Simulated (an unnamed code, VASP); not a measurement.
One calculation of Ca3ZnC, two programs

POSCAR

```
Ca3ZnC
1.0
    4.5579620000      0.0000000000      0.0000000000
    0.0000000000      4.5579620000      0.0000000000
    0.0000000000      0.0000000000      4.5579620000
C Zn Ca
1 1 3
Direct
    0.5000000000      0.5000000000      0.5000000000
    0.0000000000      0.0000000000      0.0000000000
    0.0000000000      0.5000000000      0.5000000000
    0.5000000000      0.0000000000      0.5000000000
    0.5000000000      0.5000000000      0.0000000000
```

INCAR.step1

```
ALGO = Normal ; EDIFF = 1E-5
ENCUT = 660 ; GGA = PE
GGA_COMPAT = F ; ISMEAR = -1
LASPH = T ; LCHARG = F
LREAL = F ; LWAVE = T
NBANDS = 31 ; NELM = 120
PREC = Accurate ; SIGMA = 0.0151
```

File INCAR.step2:

```
ALGO = Normal ; EDIFF = 1E-6
ENCUT = 660 ; GGA_COMPAT = F
ISIF = 2 ; ISMEAR = -1
ISTART = 1 ; LASPH = T
LCHARG = T ; LELF = T
LMIXTAU = T ; LREAL = F
LVHAR = T ; LWAVE = F
METAGGA = R2SCAN ; NBANDS = 31
NELM = 120 ; PREC = Accurate
SIGMA = 0.0151
```

The input KPOINTS:

```
k-points
0
Gamma
  4 4 4
```

Input for the unnamed code:

```yaml
crystal:
  lattice:
    - [4.557962, 0.0, 0.0]
    - [0.0, 4.557962, 0.0]
    - [0.0, 0.0, 4.557962]
  atoms:
    - { symbol: C, position: [0.5, 0.5, 0.5] }
    - { symbol: Zn, position: [0.0, 0.0, 0.0] }
    - { symbol: Ca, position: [0.0, 0.5, 0.5] }
    - { symbol: Ca, position: [0.5, 0.0, 0.5] }
    - { symbol: Ca, position: [0.5, 0.5, 0.0] }
  symmetry: { tolerance: 0.0003 }
kpoints:
  mp_grid: { grid: [4, 4, 4], shift: [0, 0, 0] }
magnetization:
  spin_polarized: false
scf:
  occupations: { method: fermi_dirac, width: 0.0151 }
hamiltonian:
  pseudopotentials: { kind: paw }
  xc: r2scan
basis:
  ecutwfc: 500
output:
  forces: true
  stress: true
  eigenvalues: true
```

Alike in both runs: task single point; functional r2SCAN; k mesh 4 × 4 × 4; occupations fermi-dirac, width 0.0151 eV; no spin polarisation.

|  | VASP | unnamed code |
| --- | --- | --- |
| version | VASP 6.6.1 | unnamed code |
| potentials or method | VASP PAW PBE potentials, release 64 (C, Zn, Ca_sv) | PAW plane waves |
| plane-wave cutoff (eV) | 660 | 500 |
| valence electrons in the cell | 46 | 46 |

VASP gave:

- gap on the k mesh at the Fermi level (eV): none
- pressure (GPa): 22.4

Task: Estimate the unnamed code's values.

Result: gap on the k mesh at the Fermi level (eV): none; pressure (GPa): 22.0.

VASP's potentials were made for PBE, not for r2SCAN. A gap of «none» marks a metal or a gap that the smearing closes.
